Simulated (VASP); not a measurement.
Input of a VASP 6.6.1 run:

Contents of INCAR:

```
PREC = Accurate
ENCUT = 600
EDIFF = 1E-6
ISMEAR = 0
SIGMA = 0.1
LREAL = False
LASPH = True
NELM = 120
ALGO = Normal
ISIF = 2
LWAVE = False
LCHARG = True
GGA = PE
LELF = True
LVHAR = True
NBANDS = 46
GGA_COMPAT = False
```

File KPOINTS:

```
Automatic mesh
0
Gamma
  6 4 4
```

File POSCAR:

```
ZnO
1.0
    3.2792945703      0.0000000000      0.0000000000
    0.0000000000      5.2935213844      0.0000000000
    0.0000000000      0.0000000000      5.6799048087
Zn O
4 4
Direct
    0.0000000000      0.0005360253      0.3333333333
    0.5000000000      0.0005360253      0.8333333333
    0.5000000000      0.5005360253      0.1666666667
    0.0000000000      0.5005360253      0.6666666667
    0.0000000000      0.6214639747      0.3333333333
    0.5000000000      0.6214639747      0.8333333333
    0.5000000000      0.1214639747      0.1666666667
    0.0000000000      0.1214639747      0.6666666667
```

Potentials or basis: VASP PAW PBE potentials, release 64 (Zn, O).

Run with:

```bash
$ cat potpaw_PBE.64/Zn/POTCAR potpaw_PBE.64/O/POTCAR > POTCAR
$ mpirun -np 1 vasp_std > vasp.out
```

Q: Estimate the band gap on the k mesh.

A: 0.73 eV.

Q: Estimate the pressure.

A: 0.7 GPa.

Caveat: semilocal functionals underestimate gaps, and a narrow one can read as zero.

Time and hardware: the PBE single point behind this (8 atoms in its input) needed 2.9 min on one MPI rank of virtual AMD Turin. The host was shared with other jobs, which can slow a run.
